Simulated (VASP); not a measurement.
# Ti2Co (Fd-3m) in VASP: notebook, part 2 of 2

VASP 6.6.1. Earlier steps stand in the parts before.

**3. Single point, PBEsol, collinear spin, ferromagnetic start**

INCAR

```
SYSTEM = Ti2Co
PREC = Accurate
ENCUT = 520
EDIFF = 1E-6
ISMEAR = 0
SIGMA = 0.1
LREAL = .False.
LASPH = .True.
NELM = 150
ALGO = Normal
ISIF = 2
LWAVE = .False.
LCHARG = .False.
ISPIN = 2
MAGMOM = 0 0 0 0 3 3
LORBIT = 11
LMAXMIX = 4
GGA = PS
NBANDS = 46
```

KPOINTS

```
regular mesh
0
Gamma
  10 10 10
  0 0 0
```

POSCAR

```
Ti2Co
1.0
    0.0000000000      3.2000091415      3.2000091415
    3.2000091415      0.0000000000      3.2000091415
    3.2000091415      3.2000091415      0.0000000000
Ti Co
4 2
Direct
    0.1250000000      0.1250000000      0.1250000000
    0.6250000000      0.1250000000      0.1250000000
    0.1250000000      0.1250000000      0.6250000000
    0.1250000000      0.6250000000      0.1250000000
    0.5000000000      0.5000000000      0.5000000000
    0.7500000000      0.7500000000      0.7500000000
```

Potentials or basis: VASP PAW PBE potentials, release 64 (Ti_sv, Co).

Run with:

```bash
$ cat potpaw_PBE.64/Ti_sv/POTCAR potpaw_PBE.64/Co/POTCAR > POTCAR
$ mpirun -np 1 vasp_std > vasp.out
```

OUTCAR:

```text
SYSTEM = Ti2Co
   PREC = Accurate
   ENCUT = 520
   EDIFF = 1E-6
   ISMEAR = 0
   LREAL = .False.
   LASPH = .True.
   NELM = 150
   ISIF = 2
   ISPIN = 2
   LORBIT = 11
   GGA = PS

 ion  position               nearest neighbor table
   1  0.125  0.125  0.125-   2 2.26   3 2.26   4 2.26   3 2.26   4 2.26   2 2.26   6 2.65   5 2.65
                             6 2.65   5 2.65   6 2.65   5 2.65
   2  0.625  0.125  0.125-   1 2.26   3 2.26   4 2.26   1 2.26   3 2.26   4 2.26   6 2.65   5 2.65
                             5 2.65   6 2.65   5 2.65   6 2.65
   3  0.125  0.125  0.625-   1 2.26   1 2.26   2 2.26   4 2.26   4 2.26   2 2.26   6 2.65   5 2.65
                             6 2.65   5 2.65   6 2.65   5 2.65
   4  0.125  0.625  0.125-   1 2.26   3 2.26   1 2.26   2 2.26   3 2.26   2 2.26   6 2.65   5 2.65
                             6 2.65   5 2.65   5 2.65   6 2.65
   5  0.500  0.500  0.500-   2 2.65   3 2.65   4 2.65   1 2.65   2 2.65   3 2.65   1 2.65   1 2.65
                             3 2.65   4 2.65   4 2.65   2 2.65   6 2.77   6 2.77   6 2.77   6 2.77
   6  0.750  0.750  0.750-   2 2.65   3 2.65   4 2.65   1 2.65   1 2.65   2 2.65   3 2.65   1 2.65
                             3 2.65   4 2.65   2 2.65   4 2.65   5 2.77   5 2.77   5 2.77   5 2.77

  LATTYP: Found a face centered cubic cell.
 ALAT       =     6.4000182830

  Lattice vectors:

 A1 = (   0.0000000000,   3.2000091415,   3.2000091415)
 A2 = (   3.2000091415,   0.0000000000,   3.2000091415)
 A3 = (   3.2000091415,   3.2000091415,   0.0000000000)

Analysis of symmetry for initial positions (statically):
=====================================================================
 Subroutine PRICEL returns:
 Original cell was already a primitive cell.

 Routine SETGRP: Setting up the symmetry group for a
 face centered cubic supercell.

 Subroutine GETGRP returns: Found 48 space group operations
 (whereof 24 operations were pure point group operations)
 out of a pool of 48 trial point group operations.

The static configuration has the point symmetry T_d .
 The point group associated with its full space group is O_h .

Analysis of symmetry for dynamics (positions and initial velocities):
=====================================================================
 Subroutine PRICEL returns:
 Original cell was already a primitive cell.

 Routine SETGRP: Setting up the symmetry group for a
 face centered cubic supercell.

 Subroutine GETGRP returns: Found 48 space group operations
 (whereof 24 operations were pure point group operations)
 out of a pool of 48 trial point group operations.

The dynamic configuration has the point symmetry T_d .
 The point group associated with its full space group is O_h .

Analysis of structural, dynamic, and magnetic symmetry:
=====================================================================
 Subroutine PRICEL returns:
 Original cell was already a primitive cell.

 Routine SETGRP: Setting up the symmetry group for a
 face centered cubic supercell.

 Subroutine GETGRP returns: Found 48 space group operations
 (whereof 24 operations were pure point group operations)
 out of a pool of 48 trial point group operations.

The overall configuration has the point symmetry T_d .
 The point group associated with its full space group is O_h .

 Subroutine INISYM returns: Found 48 space group operations
 (whereof 24 operations are pure point group operations),
 and found     1 'primitive' translations

----------------------------------------------------------------------------------------

                                     Primitive cell

  volume of cell :      65.5366

[... 112 lines left out ...]
   EFERMI_NEDOS =   21; number of points for ismear=-14 and -15
   IALGO  =     38    algorithm
   IMIX   =      4    mixing-type and parameters
     AMIX     =   0.40;   BMIX     =  1.00
     AMIX_MAG =   1.60;   BMIX_MAG =  1.00
  volume/ion in A,a.u.               =      10.92        73.71
  Fermi-wavevector in a.u.,A,eV,Ry     =   1.640948  3.100943 36.636566  2.692712
  Thomas-Fermi vector in A             =   2.731501
   LORBIT       =     11    0 simple, 1 ext, 2 COOP (PROOUT), +10 PAW based schemes
   GGA     = PS    functional components
   LHFCALC =     F    Hartree Fock is set to
   AEXX    =    0.0000 exact exchange contribution
   IVDW    =     0    specifies the selected vdW correction
   LEPSILON=     F    determine dielectric tensor
   LRPA    =     F    only Hartree local field effects (RPA)
 spin polarized calculation
 Gauss-broadening in eV      SIGMA  =   0.10
  energy-cutoff  :      520.00
  volume of cell :       65.54
 maximum number of plane-waves:      1807
 NGX is ok and might be reduce to    36

 number of electron      66.0000024 magnetization       0.0017688

 number of electron      66.0000024 magnetization      -0.0015838

 Free energy of the ion-electron system (eV)
  ---------------------------------------------------
  ext. energy  EPLUGINS =         0.00000000
  ---------------------------------------------------
  free energy    TOTEN  =       -43.68408124 eV

  energy without entropy =      -43.64412133  energy(sigma->0) =      -43.66410128

 E-fermi :  11.9704     XC(G=0): -13.8583

 val. band max:       11.9647053233   @ k =   0.3000   0.3000   0.0000
 cond. band min:      11.9704834582   @ k =  -0.3000   0.1000   0.0000
 fundamental gap:      0.0057781349
 Fermi energy:        11.9703631184

 spin component 1

 k-point     1 :       0.0000    0.0000    0.0000
  band No.  band energies     occupation
      1     -44.1496      1.00000
      2     -42.9955      1.00000
      3     -42.9955      1.00000
      4     -42.9955      1.00000
      5     -23.0241      1.00000
      6     -20.9523      1.00000
[... 1141 lines left out ...]
     44      16.1717      0.00000
     45      16.8347      0.00000

 [... further k-points ...]

 spin component 2

 k-point     1 :       0.0000    0.0000    0.0000
  band No.  band energies     occupation
      1     -44.1497      1.00000
      2     -42.9956      1.00000
      3     -42.9956      1.00000
      4     -42.9956      1.00000
      5     -23.0242      1.00000
      6     -20.9524      1.00000
[... 1141 lines left out ...]
     44      16.1715      0.00000
     45      16.8347      0.00000

 [... further k-points ...]

 [bands above 45 left out]

------------------------ aborting loop because EDIFF is reached ----------------------------------------

  FORCE on cell =-STRESS in cart. coord.  units (eV):
  Direction    XX          YY          ZZ          XY          YZ          ZX
  --------------------------------------------------------------------------------------
  -------------------------------------------------------------------------------------
  Total       21.9894221     21.9894221     21.9894221     -0.0000000      0.0000000     -0.0000000
  in kB      537.5770830    537.5770830    537.5770830     -0.0000000      0.0000000     -0.0000000
  external PRESSURE =     537.5770830 kB  Pullay stress =       0.0000000 kB

 VOLUME and BASIS-vectors are now :
 -----------------------------------------------------------------------------
  energy-cutoff  :      520.00
  volume of cell :       65.54
      direct lattice vectors                 reciprocal lattice vectors
     0.000000000  3.200009141  3.200009141    -0.156249554  0.156249554  0.156249554
     3.200009141  0.000000000  3.200009141     0.156249554 -0.156249554  0.156249554
     3.200009141  3.200009141  0.000000000     0.156249554  0.156249554 -0.156249554

 POSITION                                       TOTAL-FORCE (eV/Angst)
 -----------------------------------------------------------------------------------
      0.80000      0.80000      0.80000        -0.000000     -0.000000     -0.000000
      0.80000      2.40001      2.40001        -0.000000     -0.000000     -0.000000
      2.40001      2.40001      0.80000        -0.000000     -0.000000     -0.000000
      2.40001      0.80000      2.40001        -0.000000     -0.000000     -0.000000
      3.20001      3.20001      3.20001        -0.000000     -0.000000     -0.000000
      4.80001      4.80001      4.80001         0.000000      0.000000      0.000000
 -----------------------------------------------------------------------------------
    total drift:                                0.000000      0.000000      0.000000

  FREE ENERGIE OF THE ION-ELECTRON SYSTEM (eV)
  ---------------------------------------------------
  free  energy   TOTEN  =       -43.6840812357 eV

  energy  without entropy=      -43.6441213335  energy(sigma->0) =      -43.66410128

 total charge

# of ion       s       p       d       tot
------------------------------------------
    1        2.334   6.198   2.569  11.101
    2        2.334   6.198   2.569  11.101
    3        2.334   6.198   2.569  11.101
    4        2.334   6.198   2.569  11.101
    5        0.519   0.573   7.288   8.381
    6        0.519   0.573   7.288   8.381
--------------------------------------------------
tot         10.377  25.937  24.851  61.165

 magnetization (x)

# of ion       s       p       d       tot
------------------------------------------
    1       -0.000   0.000  -0.000  -0.000
    2       -0.000   0.000  -0.000  -0.000
    3       -0.000   0.000  -0.000  -0.000
    4       -0.000   0.000  -0.000  -0.000
    5       -0.000   0.000  -0.000  -0.000
    6       -0.000   0.000  -0.000  -0.000
--------------------------------------------------
tot         -0.000   0.000  -0.001  -0.001
```

Wall time 6.2 min (1 thread of Intel Xeon Platinum 8488C (Sapphire Rapids), shared host); peak memory 0.37 GiB.

Results:

| Property | Result |
| --- | --- |
| Free energy | -43.6841 eV |
| Pressure | 53.8 GPa |
| Band gap on the k mesh | zero (filled and empty bands overlap) |
| Net moment | 0.00 μB per cell |
| Valence electrons inside the program's atomic spheres | Ti 11.10; Co 8.38 |

Levels at points of the mesh, in eV from the Fermi level:
Spin up:
```csv
k point,band 30,band 31,band 32,band 33,band 34,band 35,band 36,band 37
"(0.00, 0.00, 0.00)",-1.10,-1.10,0.05,0.05,0.13,0.13,0.13,4.64
"(0.50, 0.00, 0.00)",-0.65,-0.53,-0.32,-0.12,-0.12,1.37,1.37,1.78
"(0.50, 0.50, 0.00)",-0.37,-0.27,-0.27,0.67,0.67,0.93,0.93,1.87
```
Spin down:
```
           k point  band 29  band 30  band 31  band 32  band 33  band 34  band 35  band 36  band 37  band 38
(0.00, 0.00, 0.00)    -1.10    -1.10    -1.10     0.05     0.05     0.13     0.13     0.13     4.64     4.64
(0.50, 0.00, 0.00)    -0.65    -0.65    -0.53    -0.32    -0.12    -0.12     1.37     1.37     1.78     2.17
(0.50, 0.50, 0.00)    -0.37    -0.37    -0.27    -0.27     0.67     0.67     0.93     0.93     1.87     1.87
```

Caveat: the cell stands under pressure; the moments typed at the start vanished in this run; the PAW data sets were made with another functional, which shifts forces and pressure a little.

**4. Single point, PBEsol, collinear spin, ferromagnetic start**

This run uses another cell than the first one, of 11.68 Å³/atom.

INCAR

```
PREC     = Accurate       # precision mode
ENCUT    = 520            # plane-wave cutoff, eV
EDIFF    = 1E-6           # SCF threshold, eV
ISMEAR   = 0              # smearing method
SIGMA    = 0.1            # smearing width, eV
LREAL    = F              # projectors in reciprocal space
LASPH    = T              # aspherical terms in the spheres
NELM     = 150            # most SCF steps
ALGO     = Normal         # electronic algorithm
ISIF     = 2              # what is computed and relaxed
LWAVE    = F              # write WAVECAR
LCHARG   = F              # write CHGCAR
ISPIN    = 2              # spin polarisation
MAGMOM   = 0 0 0 0 3 3    # initial moments
LORBIT   = 11             # projections on sites
LMAXMIX  = 4              # l up to which the mixer works
GGA      = PS             # functional
NBANDS   = 46             # bands
```

KPOINTS

```
regular mesh
0
Gamma
  10 10 10
```

Changes to POSCAR since step 3:

```diff
@@ -2,5 +2,5 @@
 1.0
-    0.0000000000      3.2000091415      3.2000091415
-    3.2000091415      0.0000000000      3.2000091415
-    3.2000091415      3.2000091415      0.0000000000
+    0.0000000000      3.2727614002      3.2727614002
+    3.2727614002      0.0000000000      3.2727614002
+    3.2727614002      3.2727614002      0.0000000000
 Ti Co
```

Potentials or basis: VASP PAW PBE potentials, release 64 (Ti_sv, Co).

Run with:

```bash
$ cat potpaw_PBE.64/Ti_sv/POTCAR potpaw_PBE.64/Co/POTCAR > POTCAR
$ mpirun -np 1 vasp_std > vasp.out
```

OUTCAR:

```text
PREC = Accurate
   ENCUT = 520
   EDIFF = 1E-6
   ISMEAR = 0
   LREAL = F
   LASPH = T
   NELM = 150
   ISIF = 2
   ISPIN = 2
   LORBIT = 11
   GGA = PS

 ion  position               nearest neighbor table
   1  0.125  0.125  0.125-   2 2.31   3 2.31   4 2.31   3 2.31   4 2.31   2 2.31   6 2.71   5 2.71
                             6 2.71   5 2.71   6 2.71   5 2.71
   2  0.625  0.125  0.125-   1 2.31   3 2.31   4 2.31   1 2.31   3 2.31   4 2.31   5 2.71   6 2.71
                             6 2.71   6 2.71   5 2.71   5 2.71
   3  0.125  0.125  0.625-   1 2.31   1 2.31   2 2.31   4 2.31   4 2.31   2 2.31   6 2.71   5 2.71
                             6 2.71   5 2.71   6 2.71   5 2.71
   4  0.125  0.625  0.125-   1 2.31   3 2.31   1 2.31   2 2.31   3 2.31   2 2.31   6 2.71   5 2.71
                             6 2.71   6 2.71   5 2.71   5 2.71
[... 2558 lines left out ...]
      0.81819      2.45457      2.45457        -0.000000      0.000000     -0.000000
      2.45457      2.45457      0.81819        -0.000000      0.000000     -0.000000
      2.45457      0.81819      2.45457        -0.000000      0.000000     -0.000000
      3.27276      3.27276      3.27276        -0.000000     -0.000000     -0.000000
      4.90914      4.90914      4.90914         0.000000      0.000000      0.000000
 -----------------------------------------------------------------------------------
    total drift:                                0.000000      0.000000      0.000000

  FREE ENERGIE OF THE ION-ELECTRON SYSTEM (eV)
  ---------------------------------------------------
  free  energy   TOTEN  =       -44.9254692875 eV

  energy  without entropy=      -44.8830523599  energy(sigma->0) =      -44.90426082

 total charge

# of ion       s       p       d       tot
------------------------------------------
    1        2.321   6.177   2.453  10.952
    2        2.321   6.177   2.453  10.952
    3        2.321   6.177   2.453  10.952
    4        2.321   6.177   2.453  10.952
    5        0.488   0.520   7.249   8.258
    6        0.488   0.520   7.249   8.258
--------------------------------------------------
tot         10.261  25.749  24.313  60.323

 magnetization (x)

# of ion       s       p       d       tot
------------------------------------------
    1        0.000   0.000  -0.000  -0.000
    2        0.000   0.000  -0.000  -0.000
    3        0.000   0.000  -0.000  -0.000
    4        0.000   0.000  -0.000  -0.000
    5       -0.000   0.000  -0.001  -0.001
    6       -0.000   0.000  -0.001  -0.001
--------------------------------------------------
tot          0.000   0.000  -0.001  -0.001
```

Run time: 8.5 min. Hardware: 1 thread of Intel Xeon Platinum 8488C (Sapphire Rapids), shared host; peak memory 0.39 GiB.

Results:

| Property | Result |
| --- | --- |
| Free energy | -44.9255 eV |
| Pressure | 34.1 GPa |
| Band gap on the k mesh | zero (filled and empty bands overlap) |
| Net moment | 0.00 μB per cell |
| Valence electrons inside the program's atomic spheres | Ti 10.95; Co 8.26 |

Levels at points of the mesh, in eV from the Fermi level:
Spin up:
```csv
k point,band 29,band 30,band 31,band 32,band 33,band 34,band 35,band 36,band 37,band 38
"(0.00, 0.00, 0.00)",-1.04,-1.04,-1.04,0.07,0.07,0.12,0.12,0.12,4.36,4.36
"(0.50, 0.00, 0.00)",-0.56,-0.56,-0.54,-0.33,-0.11,-0.11,1.26,1.26,1.49,1.97
"(0.50, 0.50, 0.00)",-0.40,-0.40,-0.34,-0.34,0.54,0.54,0.85,0.85,1.76,1.76
```
Spin down:
| k point | band 31 | band 32 | band 33 | band 34 | band 35 | band 36 |
| --- | --- | --- | --- | --- | --- | --- |
| (0.00, 0.00, 0.00) | -1.04 | 0.07 | 0.07 | 0.12 | 0.12 | 0.12 |
| (0.50, 0.00, 0.00) | -0.54 | -0.33 | -0.11 | -0.11 | 1.26 | 1.26 |
| (0.50, 0.50, 0.00) | -0.34 | -0.34 | 0.54 | 0.54 | 0.85 | 0.85 |

Caveat: the cell stands under pressure; the moments typed at the start vanished in this run; the PAW data sets were made with another functional, which shifts forces and pressure a little.
